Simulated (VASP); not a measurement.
NiC, 8 atoms in the cell. The typed cell holds 8 atoms: a = 4.711 Å, b = 4.711 Å, c = 2.356 Å, α = 90.00°, β = 90.00°, γ = 90.00°. 

| Item | Value |
| --- | --- |
| Program | VASP 6.6.1 |
| Task | single point |
| Functional | PBE |
| Potentials or basis | VASP PAW PBE potentials, release 64 (Ni, C) |
| Cutoff | 600 eV |
| k mesh | 1 × 1 × 1 |
| Occupations | fermi-dirac, width 0.1 eV |
| Spin | collinear spin, antiferromagnetic start |
| Starting moments | [2.0, -2.0, -2.0, 2.0, 0.0, 0.0, 0.0, 0.0] μB |
| Dipole correction | no |
| Further INCAR settings | ALGO = Normal; EDIFF = 1e-06; NBANDS = 42 |

Potentials or basis: VASP PAW PBE potentials, release 64 (Ni, C).

Command:

```console
$ cat potpaw_PBE.64/Ni/POTCAR potpaw_PBE.64/C/POTCAR > POTCAR
$ mpirun -np 1 vasp_gam > vasp.out
```

Hardware: 1 thread of AMD EPYC 7R43 64-Core Processor (Zen 3), with other jobs on the host.

Question: How long does it take, and how much memory?

Answer: Run time: 38 s on 1 thread of AMD EPYC 7R43 64-Core Processor (Zen 3) (shared host), peak memory 0.15 GiB. Counts: scf iterations 36, k points 1.
